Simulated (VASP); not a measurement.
# SnSe (Pnma) in VASP: a series of runs, part 2 of 2

VASP 6.6.1.

## 3. Single point, PBE exchange alone

The input, INCAR:

```
SYSTEM = SnSe
  PREC = Accurate
  ENCUT = 520
  EDIFF = 1E-6
  ISMEAR = -1
  SIGMA = 0.05
  LREAL = .FALSE.
  LASPH = .TRUE.
  NELM = 100
  ALGO = Normal
  ISIF = 2
  LWAVE = .FALSE.
  LCHARG = .FALSE.
  GGA = PE
  ALDAC = 0.0
  AGGAC = 0.0
  NBANDS = 50
```

The input, KPOINTS:

```
Automatic mesh
0
G
  3 6 6
  0 0 0
```

The input, POSCAR:

```
SnSe
1.0
   11.5702803916      0.0000000000      0.0000000000
    0.0000000000      4.2451379020      0.0000000000
    0.0000000000      0.0000000000      4.5186909410
Sn Se
4 4
Direct
    0.8770000000      0.7500000000      0.9090000000
    0.6230000000      0.2500000000      0.4090000000
    0.3770000000      0.7500000000      0.5910000000
    0.1230000000      0.2500000000      0.0910000000
    0.6430000000      0.7500000000      0.9840000000
    0.8570000000      0.2500000000      0.4840000000
    0.1430000000      0.7500000000      0.5160000000
    0.3570000000      0.2500000000      0.0160000000
```

Potentials or basis: VASP PAW PBE potentials, release 64 (Sn_d, Se).

The run is started by

```bash
> cat potpaw_PBE.64/Sn_d/POTCAR potpaw_PBE.64/Se/POTCAR > POTCAR
> mpirun -np 1 vasp_std > vasp.out
```

Run time: 4.1 min. Hardware: 1 thread of AMD EPYC 9R45 (Zen 5), shared host; peak memory 0.44 GiB.

Results (log left out):

```
Free energy            : -22.8497 eV
Pressure               : 9.6 GPa
Largest force          : 0.367 eV/Å
Band gap on the k mesh : 0.70 eV (least direct gap 0.88 eV)
```

Forces in eV/Å, atoms in the order of the input:
```
Sn   0.367  0.000  0.007
Sn  -0.367  0.000  0.007
Sn   0.367  0.000 -0.007
Sn  -0.367  0.000 -0.007
Se  -0.320  0.000 -0.009
Se   0.320  0.000 -0.009
Se  -0.320  0.000  0.009
Se   0.320  0.000  0.009
```

Stress tensor (GPa, compression positive):
```
11.42  0.00  0.00
 0.00  8.79  0.00
 0.00  0.00  8.48
```

Levels at points of the mesh, in eV from the valence-band top:
```tsv
k point	band 37	band 38	band 39	band 40	band 41	band 42	band 43	band 44
(0.00, 0.00, 0.00)	-1.38	-1.12	-0.67	-0.49	0.95	3.01	3.34	3.34
(0.00, 0.50, 0.00)	-0.91	-0.91	-0.70	-0.70	1.13	1.13	1.39	1.39
(0.00, 0.00, 0.50)	-0.65	-0.65	-0.27	-0.27	1.37	1.37	1.65	1.65
(0.00, 0.50, 0.50)	-2.05	-2.05	-1.36	-1.36	2.91	2.91	3.15	3.15
```

Caveat: the cell stands under pressure; semilocal functionals underestimate gaps, and a narrow one can read as zero; spin-orbit coupling is left out, which moves the levels of the heavy elements. A k mesh can miss the band edges.

## 4. Single point, RPBE+D3(BJ)

This run uses another cell than the first one, of 28.28 Å³/atom.

The input, INCAR:

```
PREC = Accurate
ENCUT = 520
EDIFF = 1E-6
ISMEAR = -1
SIGMA = 0.05
LREAL = F
LASPH = T
NELM = 80
ALGO = Normal
ISIF = 2
LWAVE = F
LCHARG = F
GGA = RP
IVDW = 12
NBANDS = 50
```

The input, KPOINTS:

```
Automatic mesh
0
Gamma
  3 6 6
```

Changes to POSCAR since step 3:

```diff
@@ -2,5 +2,5 @@
 1.0
-   11.5702803916      0.0000000000      0.0000000000
-    0.0000000000      4.2451379020      0.0000000000
-    0.0000000000      0.0000000000      4.5186909410
+   11.6439784321      0.0000000000      0.0000000000
+    0.0000000000      4.2721777259      0.0000000000
+    0.0000000000      0.0000000000      4.5474731880
 Sn Se
```

The run is started by

```bash
> cat potpaw_PBE.64/Sn_d/POTCAR potpaw_PBE.64/Se/POTCAR > POTCAR
> mpirun -np 1 vasp_std > vasp.out
```

Run time: 3.6 min. Hardware: 1 thread of AMD EPYC 9R45 (Zen 5), shared host; peak memory 0.43 GiB.

The run converged. Its results:

```
Free energy                : -41.5973 eV
Pressure                   : -9.3 GPa
Largest force              : 0.202 eV/Å
Band gap on the k mesh     : 0.63 eV (least direct gap 0.79 eV)
Dispersion energy per atom : -1.435 eV
```

Forces in eV/Å, atoms in the order of the input:
```
Sn  -0.115  0.000 -0.167
Sn   0.115  0.000 -0.167
Sn  -0.115  0.000  0.167
Sn   0.115  0.000  0.167
Se   0.024  0.000  0.124
Se  -0.024  0.000  0.124
Se   0.024  0.000 -0.124
Se  -0.024  0.000 -0.124
```

Stress tensor (GPa, compression positive):
```
 -7.75   0.00   0.00
  0.00  -9.97   0.00
  0.00   0.00 -10.21
```

Levels at points of the mesh, in eV from the valence-band top:
```
           k point  band 38  band 39  band 40  band 41  band 42  band 43
(0.00, 0.00, 0.00)    -1.10    -0.67    -0.49     0.93     2.97     3.21
(0.00, 0.50, 0.00)    -0.92    -0.69    -0.69     1.06     1.06     1.33
(0.00, 0.00, 0.50)    -0.67    -0.28    -0.28     1.33     1.33     1.59
(0.00, 0.50, 0.50)    -2.03    -1.36    -1.36     2.87     2.87     3.09
```

Caveat: the cell stands under tension; the dispersion term is far too large for a dense solid, which distorts pressure and volume; semilocal functionals underestimate gaps, and a narrow one can read as zero; the PAW data sets were made with another functional, which shifts forces and pressure a little; spin-orbit coupling is left out, which moves the levels of the heavy elements. A k mesh can miss the band edges.

## 5. Single point, RPBE

This run uses another cell than the first one, of 25.08 Å³/atom.

The input, INCAR:

```
SYSTEM = SnSe
PREC = Accurate
ENCUT = 520
EDIFF = 1E-6
ISMEAR = -1
SIGMA = 0.05
LREAL = .False.
LASPH = .True.
NELM = 60
ALGO = Normal
ISIF = 2
LWAVE = .False.
LCHARG = .True.
GGA = RP
LELF = .True.
LVHAR = .True.
NBANDS = 50
```

The input, KPOINTS:

```
regular mesh
0
Gamma
  3 6 6
  0 0 0
```

Changes to POSCAR since step 4:

```diff
@@ -2,5 +2,5 @@
 1.0
-   11.6439784321      0.0000000000      0.0000000000
-    0.0000000000      4.2721777259      0.0000000000
-    0.0000000000      0.0000000000      4.5474731880
+   11.1868733615      0.0000000000      0.0000000000
+    0.0000000000      4.1044657955      0.0000000000
+    0.0000000000      0.0000000000      4.3689540449
 Sn Se
```

The run is started by

```bash
> cat potpaw_PBE.64/Sn_d/POTCAR potpaw_PBE.64/Se/POTCAR > POTCAR
> mpirun -np 1 vasp_std > vasp.out
```

Wall time 4.5 min (1 thread of Intel Xeon Platinum 8259CL at 2.50GHz (Skylake/Cascade Lake), shared host); peak memory 0.41 GiB.

Results (log left out):

* Free energy: -29.4231 eV
* Pressure: 8.3 GPa
* Largest force: 0.786 eV/Å
* Band gap on the k mesh: 0.57 eV (least direct gap 0.75 eV)

Forces on the atoms (eV/Å):
```
Sn   0.759  0.000  0.205
Sn  -0.759  0.000  0.205
Sn   0.759  0.000 -0.205
Sn  -0.759  0.000 -0.205
Se  -0.580  0.000 -0.159
Se   0.580  0.000 -0.159
Se  -0.580  0.000  0.159
Se   0.580  0.000  0.159
```

Stress tensor (GPa, compression positive):
```
10.71  0.00  0.00
 0.00  7.23  0.00
 0.00  0.00  6.96
```

Levels at points of the mesh, in eV from the valence-band top:
```csv
k point,band 36,band 37,band 38,band 39,band 40,band 41,band 42,band 43,band 44,band 45
"(0.00, 0.00, 0.00)",-2.11,-1.81,-1.27,-0.91,-0.65,0.69,2.86,2.89,2.99,3.33
"(0.00, 0.50, 0.00)",-1.99,-1.13,-1.13,-0.82,-0.82,0.79,0.79,1.53,1.53,1.55
"(0.00, 0.00, 0.50)",-1.73,-0.88,-0.88,-0.32,-0.32,1.26,1.26,1.49,1.49,1.79
"(0.00, 0.50, 0.50)",-3.55,-2.50,-2.50,-1.71,-1.71,2.90,2.90,3.16,3.16,4.80
```

Caveat: the cell stands under pressure; semilocal functionals underestimate gaps, and a narrow one can read as zero; the PAW data sets were made with another functional, which shifts forces and pressure a little; spin-orbit coupling is left out, which moves the levels of the heavy elements. A k mesh can miss the band edges.

## 6. Single point, RPBE

This run uses another cell than the first one, of 25.61 Å³/atom.

The input, INCAR:

```
PREC = Accurate ; ENCUT = 520
EDIFF = 1E-7 ; ISMEAR = -1
SIGMA = 0.05 ; LREAL = False
LASPH = True ; NELM = 80
ALGO = Normal ; ISIF = 2
LWAVE = False ; LCHARG = False
GGA = RP ; NBANDS = 50
```

The input, KPOINTS:

```
Automatic mesh
0
Gamma
  3 6 6
```

Changes to POSCAR since step 5:

```diff
@@ -2,5 +2,5 @@
 1.0
-   11.1868733615      0.0000000000      0.0000000000
-    0.0000000000      4.1044657955      0.0000000000
-    0.0000000000      0.0000000000      4.3689540449
+   11.2656567555      0.0000000000      0.0000000000
+    0.0000000000      4.1333714366      0.0000000000
+    0.0000000000      0.0000000000      4.3997223406
 Sn Se
```

Potentials or basis: VASP PAW PBE potentials, release 64 (Sn_d, Se).

The run is started by

```bash
> cat potpaw_PBE.64/Sn_d/POTCAR potpaw_PBE.64/Se/POTCAR > POTCAR
> mpirun -np 1 vasp_std > vasp.out
```

Wall time 5.8 min (1 thread of Intel Xeon Platinum 8259CL at 2.50GHz (Skylake/Cascade Lake), shared host); peak memory 0.44 GiB.

The run converged. Its results:

```
Free energy            : -29.6243 eV
Pressure               : 6.8 GPa
Largest force          : 0.634 eV/Å
Band gap on the k mesh : 0.57 eV (least direct gap 0.73 eV)
```

Forces in eV/Å, atoms in the order of the input:
```
Sn   0.618  0.000  0.138
Sn  -0.618  0.000  0.138
Sn   0.618  0.000 -0.138
Sn  -0.618  0.000 -0.138
Se  -0.475  0.000 -0.102
Se   0.475  0.000 -0.102
Se  -0.475  0.000  0.102
Se   0.475  0.000  0.102
```

Stress tensor (GPa, compression positive):
```
8.98 0.00 0.00
0.00 5.78 0.00
0.00 0.00 5.54
```

Levels at points of the mesh, in eV from the valence-band top:
```
           k point  band 37  band 38  band 39  band 40  band 41  band 42  band 43  band 44
(0.00, 0.00, 0.00)    -1.73    -1.25    -0.87    -0.62     0.73     2.94     2.95     2.99
(0.00, 0.50, 0.00)    -1.09    -1.09    -0.80    -0.80     0.84     0.84     1.51     1.51
(0.00, 0.00, 0.50)    -0.84    -0.84    -0.31    -0.31     1.27     1.27     1.53     1.53
(0.00, 0.50, 0.50)    -2.42    -2.42    -1.65    -1.65     2.90     2.90     3.15     3.15
```

Caveat: the cell stands under pressure; semilocal functionals underestimate gaps, and a narrow one can read as zero; the PAW data sets were made with another functional, which shifts forces and pressure a little; spin-orbit coupling is left out, which moves the levels of the heavy elements. A k mesh can miss the band edges.

## 7. Summary

| level | cell | gap on the mesh (eV) | pressure (GPa) | largest force (eV/Å) |
| --- | --- | --- | --- | --- |
| RPBE+D3(BJ) | a = 11.570, b = 4.245, c = 4.519 Å, 8 atoms | 0.61 | -10.0 | 0.11 |
| PBE exchange alone | a = 11.570, b = 4.245, c = 4.519 Å, 8 atoms | 0.70 | 9.6 | 0.37 |
| RPBE+D3(BJ) | a = 11.644, b = 4.272, c = 4.547 Å, 8 atoms | 0.63 | -9.3 | 0.20 |
| RPBE | a = 11.187, b = 4.104, c = 4.369 Å, 8 atoms | 0.57 | 8.3 | 0.79 |
| RPBE | a = 11.266, b = 4.133, c = 4.400 Å, 8 atoms | 0.57 | 6.8 | 0.63 |

Alike in all rows: task single point; potentials or basis VASP PAW PBE potentials, release 64 (Sn_d, Se); no spin polarisation; k mesh 3 × 6 × 6; cutoff (eV) 520; smearing fermi-dirac 0.05 eV.

Caveats: semilocal functionals underestimate gaps, and a narrow one can read as zero; spin-orbit coupling is left out, which moves the levels of the heavy elements; the PAW data sets were made with another functional, which shifts forces and pressure a little (at least some runs); the cell stands under pressure (at least some runs); the cell stands under tension (at least some runs); the dispersion term is far too large for a dense solid, which distorts pressure and volume (at least some runs).

Total energies depend on the potentials used, so only differences within one code and one set of settings carry meaning.
